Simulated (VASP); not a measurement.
# AlAs (gw) (Imm2) in VASP: further runs

Runs on AlAs (gw). Level: PBEsol. Tasks: single point.

Everything below comes from runs of VASP 6.6.1. Logs are shortened: lines on timing, memory, paths and dates and some standing lists are left out, and cuts for length are marked.

### Step 1. The cell of the first run

Symmetry: Imm2, No. 44, orthorhombic system. The conventional cell has a = 3.988 Å, b = 4.053 Å, c = 5.731 Å, α = 90.00°, β = 90.00°, γ = 90.00°. Al (site symmetry mm2) has 4 As at 2.46 to 2.47 Å within 3.3 Å. Within 3.3 Å of As (site symmetry mm2) lie 4 Al at 2.46 to 2.47 Å.

### Step 2. Single point, PBEsol

Input file INCAR:

```
PREC = Accurate ; ENCUT = 500
EDIFF = 1E-6 ; ISMEAR = 0
SIGMA = 0.01 ; LREAL = F
LASPH = T ; NELM = 120
ALGO = Normal ; ISIF = 2
LWAVE = F ; LCHARG = F
GGA = PS ; NBANDS = 11
GGA_COMPAT = F
```

Input file KPOINTS:

```
regular mesh
0
Gamma
  4 4 4
```

Input file POSCAR:

```
AlAs
1.0
   -0.0226983922      2.8429736196      2.8656720118
    2.8429736196     -0.0226983922      2.8656720118
    2.8202752274      2.8202752274      0.0000000000
Al As
1 1
Direct
   -0.0011468309     -0.0011468309      0.0011468309
    0.2511468309      0.2511468309      0.2488531691
```

Potentials or basis: VASP PAW PBE potentials, release 64 (Al, As).

On the command line:

```
cat potpaw_PBE.64/Al/POTCAR potpaw_PBE.64/As/POTCAR > POTCAR
mpirun -np 1 vasp_std > vasp.out
```

OUTCAR:

```text
PREC = Accurate
   ENCUT = 500
   EDIFF = 1E-6
   ISMEAR = 0
   LREAL = F
   LASPH = T
   NELM = 120
   ISIF = 2
   GGA = PS

 ion  position               nearest neighbor table
   1  0.999  0.999  0.001-   2 2.46   2 2.46   2 2.47   2 2.47
   2  0.251  0.251  0.249-   1 2.46   1 2.46   1 2.47   1 2.47

  LATTYP: Found a body centered orthorhombic cell.
 ALAT       =     3.9884714762
 B/A-ratio  =     1.0160965795
 C/A-ratio  =     1.4369775634

  Lattice vectors:

 A1 = (   0.0226983922,  -2.8429736196,  -2.8656720118)
 A2 = (  -0.0226983922,   2.8429736196,  -2.8656720118)
 A3 = (   2.8429736196,  -0.0226983922,   2.8656720118)

Analysis of symmetry for initial positions (statically):
=====================================================================
 Subroutine PRICEL returns:
 Original cell was already a primitive cell.

 Routine SETGRP: Setting up the symmetry group for a
 body centered orthorhombic supercell.

 Subroutine GETGRP returns: Found  4 space group operations
 (whereof  4 operations were pure point group operations)
 out of a pool of  8 trial point group operations.

The static configuration has the point symmetry C_2v.

Analysis of symmetry for dynamics (positions and initial velocities):
=====================================================================
 Subroutine PRICEL returns:
 Original cell was already a primitive cell.

 Routine SETGRP: Setting up the symmetry group for a
 body centered orthorhombic supercell.

 Subroutine GETGRP returns: Found  4 space group operations
 (whereof  4 operations were pure point group operations)
 out of a pool of  8 trial point group operations.

The dynamic configuration has the point symmetry C_2v.

 Subroutine INISYM returns: Found  4 space group operations
 (whereof  4 operations are pure point group operations),
 and found     1 'primitive' translations

----------------------------------------------------------------------------------------

                                     Primitive cell

  volume of cell :      46.3206

  direct lattice vectors                    reciprocal lattice vectors
    -0.022698392  2.842973620  2.865672012    -0.174479144  0.174479144  0.174479144
     2.842973620 -0.022698392  2.865672012     0.174479144 -0.174479144  0.174479144
     2.820275227  2.820275227  0.000000000     0.177287662  0.177287662 -0.174479144

  length of vectors
     4.036717763  4.036717763  3.988471476     0.302206743  0.302206743  0.305458347

  position of ions in fractional coordinates (direct lattice)
     0.998853169  0.998853169  0.001146831
     0.251146831  0.251146831  0.248853169

  ion indices of the primitive-cell ions
   primitive index   ion index
                 1           1
                 2           2

----------------------------------------------------------------------------------------

 KPOINTS: regular mesh

Automatic generation of k-mesh.
 Grid dimensions read from file:
 generate k-points for:    4    4    4

 Generating k-lattice:

  Cartesian coordinates                     Fractional coordinates (reciprocal lattice)
    -0.043619786  0.043619786  0.043619786     0.250000000  0.000000000  0.000000000
     0.043619786 -0.043619786  0.043619786     0.000000000  0.250000000  0.000000000
     0.044321915  0.044321915 -0.043619786    -0.000000000 -0.000000000  0.250000000

  Length of vectors
     0.075551686  0.075551686  0.076364587

  Shift w.r.t. Gamma in fractional coordinates (k-lattice)
     0.000000000  0.000000000  0.000000000

 Subroutine IBZKPT returns following result:
 ===========================================

 Found     18 irreducible k-points:

 Following reciprocal coordinates:
            Coordinates               Weight
  0.000000  0.000000  0.000000      1.000000
  0.250000 -0.000000  0.000000      4.000000
  0.500000 -0.000000  0.000000      2.000000
  0.250000  0.250000  0.000000      2.000000
  0.500000  0.250000  0.000000      4.000000
 -0.250000  0.250000  0.000000      2.000000
[... 10 lines left out ...]
  0.250000  0.250000  0.500000      2.000000
 -0.250000  0.250000  0.500000      2.000000
   k-points           NKPTS =     18   k-points in BZ     NKDIM =     18   number of bands    NBANDS=     11
   number of dos      NEDOS =    301   number of ions     NIONS =      2
   total plane-waves  NPLWV =  27000
   dimension x,y,z NGX =    30 NGY =   30 NGZ =   30
   dimension x,y,z NGXF=    60 NGYF=   60 NGZF=   60
   ions per type =               1   1
   NGX,Y,Z   is equivalent  to a cutoff of  12.36, 12.36, 12.50 a.u.
   NGXF,Y,Z  is equivalent  to a cutoff of  24.71, 24.71, 25.01 a.u.
 SYSTEM =  unknown system
   PREC   = accura    normal or accurate (medium, high low for compatibility)
   ISTART =      0    job   : 0-new  1-cont  2-samecut
   ICHARG =      2    charge: 1-file 2-atom 10-const
   ISPIN  =      1    spin polarized calculation?
   LNONCOLLINEAR =      F non collinear calculations
   LSORBIT =      F    spin-orbit coupling
   LASPH  =      T    aspherical Exc in radial PAW
   ENCUT  =  500.0 eV  36.75 Ry    6.06 a.u.   7.36  7.36  7.27*2*pi/ulx,y,z
   NELM   =    120;   NELMIN=  2; NELMDL= -5     # of ELM steps
   EDIFF  = 0.1E-05   stopping-criterion for ELM
   LREAL  =      F    real-space projection
   EDIFFG = 0.1E-04   stopping-criterion for IOM
   NSW    =      0    number of steps for IOM
   IBRION =     -1    ionic relax: 0-MD 1-quasi-New 2-CG
   NFREE  =      0    steps in history (QN), initial steepest desc. (CG)
   ISIF   =      2    stress and relaxation
   ISYM   =      2    0-nonsym 1-usesym 2-fastsym
   POTIM  = 0.5000    time-step for ionic-motion
   TEBEG  =    0.0;   TEEND  =   0.0 temperature during run
   PSTRESS=    0.0 pullay stress
   NELECT =       8.0000    total number of electrons
   NUPDOWN=      -1.0000    fix difference up-down
   EMIN   =  10.00;   EMAX   =-10.00  energy-range for DOS
   EFERMI =   0.00;   METHOD = LEGACY
   ISMEAR =     0;   SIGMA  =   0.01  broadening in eV -4-tet -1-fermi 0-gaus
   EFERMI_NEDOS =   21; number of points for ismear=-14 and -15
   IALGO  =     38    algorithm
   IMIX   =      4    mixing-type and parameters
     AMIX     =   0.40;   BMIX     =  1.00
     AMIX_MAG =   1.60;   BMIX_MAG =  1.00
  volume/ion in A,a.u.               =      23.16       156.29
  Fermi-wavevector in a.u.,A,eV,Ry     =   0.911689  1.722842 11.308845  0.831177
  Thomas-Fermi vector in A             =   2.035997
   LORBIT       =      0    0 simple, 1 ext, 2 COOP (PROOUT), +10 PAW based schemes
   GGA     = PS    functional components
   LHFCALC =     F    Hartree Fock is set to
   AEXX    =    0.0000 exact exchange contribution
   IVDW    =     0    specifies the selected vdW correction
   LEPSILON=     F    determine dielectric tensor
   LRPA    =     F    only Hartree local field effects (RPA)
 non-spin polarized calculation
 Gauss-broadening in eV      SIGMA  =   0.01
  energy-cutoff  :      500.00
  volume of cell :       46.32
 maximum number of plane-waves:      1219
 NGX is ok and might be reduce to    30
   NGX = 15   NGY = 15   NGZ = 15

 number of electron       7.9999999 magnetization

 Free energy of the ion-electron system (eV)
  ---------------------------------------------------
  ext. energy  EPLUGINS =         0.00000000
  ---------------------------------------------------
  free energy    TOTEN  =        -9.94218479 eV

  energy without entropy =       -9.94218479  energy(sigma->0) =       -9.94218479

 E-fermi :   3.8465     XC(G=0):  -9.0974

 val. band max:        3.7472299156   @ k =   0.0000   0.0000   0.0000
 cond. band min:       4.9771299148   @ k =   0.5000   0.0000   0.5000
 fundamental gap:      1.2298999992
 Fermi energy:         3.8464537029

 k-point     1 :       0.0000    0.0000    0.0000
  band No.  band energies     occupation
      1      -8.1043      2.00000
      2       3.6142      2.00000
      3       3.6385      2.00000
      4       3.7472      2.00000
      5       5.4615      0.00000
      6       7.7690      0.00000
      7       7.8799      0.00000
      8       7.9494      0.00000
      9      12.2384      0.00000
     10      12.5135      0.00000
     11      12.6621      0.00000

 k-point     2 :       0.2500   -0.0000    0.0000
  band No.  band energies     occupation
      1      -7.5475      2.00000
      2       0.2432      2.00000
      3       3.1662      2.00000
      4       3.2837      2.00000
      5       6.1661      0.00000
      6       8.4499      0.00000
      7       8.5581      0.00000
      8       9.8696      0.00000
      9      11.7958      0.00000
     10      11.9519      0.00000
     11      12.8403      0.00000

 k-point     3 :       0.5000   -0.0000    0.0000
  band No.  band energies     occupation
      1      -6.7409      2.00000
      2      -1.8829      2.00000
      3       2.8305      2.00000
      4       2.9475      2.00000
      5       5.7096      0.00000
      6       8.2349      0.00000
      7       8.3553      0.00000
      8      11.2231      0.00000
      9      14.4987      0.00000
     10      14.9577      0.00000
     11      15.0841      0.00000

 k-point     4 :       0.2500    0.2500    0.0000
  band No.  band energies     occupation
      1      -7.3511      2.00000
      2       0.4164      2.00000
      3       2.2791      2.00000
      4       2.4512      2.00000
      5       6.1585      0.00000
      6       7.3094      0.00000
      7      10.3251      0.00000
      8      10.4046      0.00000
      9      10.8380      0.00000
     10      13.7312      0.00000
     11      15.5655      0.00000
[... 155 lines left out ...]
 k-point    16 :       0.5000    0.0000    0.5000
  band No.  band energies     occupation
      1      -6.1739      2.00000
      2      -1.7068      2.00000
      3       1.4989      2.00000
      4       1.4990      2.00000
      5       4.9771      0.00000
      6       5.8325      0.00000
      7      13.6817      0.00000
      8      13.8032      0.00000
      9      15.1417      0.00000
     10      16.0079      0.00000
     11      16.0892      0.00000

 k-point    17 :       0.2500    0.2500    0.5000
  band No.  band energies     occupation
      1      -6.7682      2.00000
      2      -0.8643      2.00000
      3       0.8049      2.00000
      4       2.7496      2.00000
      5       6.8900      0.00000
      6       9.1528      0.00000
      7       9.4107      0.00000
      8       9.7419      0.00000
      9      11.1226      0.00000
     10      14.0060      0.00000
     11      15.9074      0.00000

 k-point    18 :      -0.2500    0.2500    0.5000
  band No.  band energies     occupation
      1      -6.1442      2.00000
      2      -1.3780      2.00000
      3       0.5190      2.00000
      4       0.8608      2.00000
      5       7.8194      0.00000
      6       9.1023      0.00000
      7       9.1348      0.00000
      8       9.5296      0.00000
      9      14.1136      0.00000
     10      15.8369      0.00000
     11      16.1259      0.00000

------------------------ aborting loop because EDIFF is reached ----------------------------------------

  FORCE on cell =-STRESS in cart. coord.  units (eV):
  Direction    XX          YY          ZZ          XY          YZ          ZX
  --------------------------------------------------------------------------------------
  -------------------------------------------------------------------------------------
  Total       -0.0838475     -0.0838475     -0.2167218      0.2399368      0.0000000      0.0000000
  in kB       -2.9001878     -2.9001878     -7.4961573      8.2991392      0.0000000      0.0000000
  external PRESSURE =      -4.4321776 kB  Pullay stress =       0.0000000 kB

 VOLUME and BASIS-vectors are now :
 -----------------------------------------------------------------------------
  energy-cutoff  :      500.00
  volume of cell :       46.32
      direct lattice vectors                 reciprocal lattice vectors
    -0.022698392  2.842973620  2.865672012    -0.174479144  0.174479144  0.174479144
     2.842973620 -0.022698392  2.865672012     0.174479144 -0.174479144  0.174479144
     2.820275227  2.820275227  0.000000000     0.177287662  0.177287662 -0.174479144

 POSITION                                       TOTAL-FORCE (eV/Angst)
 -----------------------------------------------------------------------------------
      2.82028      2.82028      5.72477         0.000000      0.000000      0.003935
      1.41014      1.41014      1.43941        -0.000000     -0.000000     -0.003935
 -----------------------------------------------------------------------------------
    total drift:                               -0.000000     -0.000000      0.000087

  FREE ENERGIE OF THE ION-ELECTRON SYSTEM (eV)
  ---------------------------------------------------
  free  energy   TOTEN  =        -9.9421847856 eV

  energy  without entropy=       -9.9421847856  energy(sigma->0) =       -9.94218479
```

It took 10 s on 1 thread of AMD EPYC 9R45 (Zen 5), shared host; peak memory 0.13 GiB.

What came out:

```
Free energy            : -9.9422 eV
Pressure               : -0.4 GPa
Largest force          : 0.004 eV/Å
Band gap on the k mesh : 1.23 eV, indirect (least direct gap 1.71 eV)
```

Forces on the atoms (eV/Å):
```
Al   0.000  0.000  0.004
As   0.000  0.000 -0.004
```

Stress tensor (GPa, compression positive):
```
-0.29  0.83  0.00
 0.83 -0.29  0.00
 0.00  0.00 -0.75
```

Caveat: the k points lie up to 0.48 Å⁻¹ apart; the PAW data sets were made with another functional, which shifts forces and pressure a little. A k mesh can miss the band edges.

### Step 3. Single point, PBEsol

Input file INCAR:

```
SYSTEM = AlAs
PREC = Accurate
ENCUT = 500
EDIFF = 1E-6
ISMEAR = 0
SIGMA = 0.01
LREAL = .False.
LASPH = .True.
NELM = 120
ALGO = Normal
ISIF = 2
LWAVE = .False.
LCHARG = .True.
GGA = PS
LELF = .True.
LVHAR = .True.
NBANDS = 11
GGA_COMPAT = .False.
```

Input file KPOINTS:

```
regular mesh
0
Gamma
  4 4 4
  0 0 0
```

POSCAR is that of step 2.

Potentials or basis: VASP PAW PBE potentials, release 64 (Al, As).

On the command line:

```
cat potpaw_PBE.64/Al/POTCAR potpaw_PBE.64/As/POTCAR > POTCAR
mpirun -np 1 vasp_std > vasp.out
```

Run time: 9.6 s. Hardware: 1 thread of AMD EPYC 9R45 (Zen 5), shared host; peak memory 0.12 GiB.

It converged, with:

```yaml
Free_energy: -9.9422 eV
Pressure: -0.4 GPa
Largest_force: 0.004 eV/Å
Band_gap_on_the_k_mesh: 1.23 eV, indirect (least direct gap 1.71 eV)
```

Forces on the atoms (eV/Å):
```
Al   0.000  0.000  0.004
As   0.000  0.000 -0.004
```

Stress tensor (GPa, compression positive):
```
-0.29  0.83  0.00
 0.83 -0.29  0.00
 0.00  0.00 -0.75
```

Levels at points of the mesh, in eV from the valence-band top:
| k point | band 1 | band 2 | band 3 | band 4 | band 5 | band 6 | band 7 | band 8 |
| --- | --- | --- | --- | --- | --- | --- | --- | --- |
| (0.00, 0.00, 0.00) | -11.85 | -0.13 | -0.11 | 0.00 | 1.71 | 4.02 | 4.13 | 4.20 |
| (0.50, 0.00, 0.00) | -10.49 | -5.63 | -0.92 | -0.80 | 1.96 | 4.49 | 4.61 | 7.48 |
| (0.50, 0.50, 0.00) | -9.95 | -5.51 | -2.29 | -2.10 | 1.25 | 2.17 | 10.00 | 10.05 |
| (0.00, 0.00, 0.50) | -10.44 | -5.59 | -0.94 | -0.93 | 1.83 | 4.46 | 4.47 | 7.39 |
| (0.50, 0.00, 0.50) | -9.92 | -5.45 | -2.25 | -2.25 | 1.23 | 2.09 | 9.93 | 10.06 |

Caveat: the k points lie up to 0.48 Å⁻¹ apart; the PAW data sets were made with another functional, which shifts forces and pressure a little.
